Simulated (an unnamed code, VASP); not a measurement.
BaO in VASP and in the unnamed code

File INCAR:

```
PREC = Accurate ; ENCUT = 1000
EDIFF = 1E-8 ; ISMEAR = -1
SIGMA = 0.02 ; LREAL = F
LASPH = T ; NELM = 120
ALGO = Normal ; ISIF = 2
LWAVE = F ; LCHARG = F
GGA = PE ; LEFG = T
NBANDS = 15 ; GGA_COMPAT = F
```

KPOINTS

```
regular mesh
0
Gamma
  8 8 8
```

The input POSCAR:

```
BaO
1.0
    0.0000000000      2.7500000000      2.7500000000
    2.7500000000      0.0000000000      2.7500000000
    2.7500000000      2.7500000000      0.0000000000
Ba O
1 1
Direct
    0.0000000000      0.0000000000      0.0000000000
    0.5000000000      0.5000000000      0.5000000000
```

Input for the unnamed code:

```yaml
crystal:
  lattice:
    - [0.0, 2.75, 2.75]
    - [2.75, 0.0, 2.75]
    - [2.75, 2.75, 0.0]
  atoms:
    - { symbol: Ba, position: [0.0, 0.0, 0.0] }
    - { symbol: O, position: [0.5, 0.5, 0.5] }
kpoints:
  mp_grid: { grid: [8, 8, 8] }
  band_path:
    path:
      - [0.0, 0.0, 0.0]
      - [0.5, 0.0, 0.5]
      - [0.625, 0.25, 0.625]
      - [0.375, 0.375, 0.75]
      - [0.0, 0.0, 0.0]
      - [0.5, 0.5, 0.5]
      - [0.5, 0.25, 0.75]
      - [0.5, 0.0, 0.5]
    npoints: 14
scf:
  occupations: { method: fermi_dirac, width: 0.02 }
hamiltonian:
  xc: pbe
  pseudopotentials: { kind: paw }
output:
  forces: true
  stress: true
  eigenvalues: true
  efg: { contact_densities: true }
  populations: true
  bader: true
  dos: { projected: true, de: 0.2, e_range: [-14, 8] }
  write_density: true
  write_potential: true
  elf: true
  volumetric_format: npy
```

Alike in both runs: task electric field gradients; functional PBE; k mesh 8 × 8 × 8; occupations fermi-dirac, width 0.02 eV; no spin polarisation.

|  | VASP | unnamed code |
| --- | --- | --- |
| version | VASP 6.6.1 | unnamed code |
| potentials or method | VASP PAW PBE potentials, release 64 (Ba_sv, O_h) | PAW with the unnamed code's default frozen-core files, scalar-relativistic |
| plane-wave cutoff (eV) | 1000 | 420 |
| valence electrons in the cell | 16 | 16 |

|  | VASP | unnamed code | unnamed code less VASP |
| --- | --- | --- | --- |
| gap on the k mesh at the Fermi level (eV) | 1.90 | 1.97 | +0.067 |

Neither program's run includes spin-orbit coupling.

Time and hardware:

- unnamed code: 13 s of wall time on 1 thread of an Intel Xeon Platinum 8375C (Ice Lake), started by `dft run input.yaml --threads 1 --pin off --max-ram 3072MiB --backend cpu --events-out ev --progress --plain --runs-dir out`.

Each time is that of a single run on a shared host, so it is rough. A run may also have computed things that aren't shown. The unnamed code was a development build. These times show the scale of the cost.
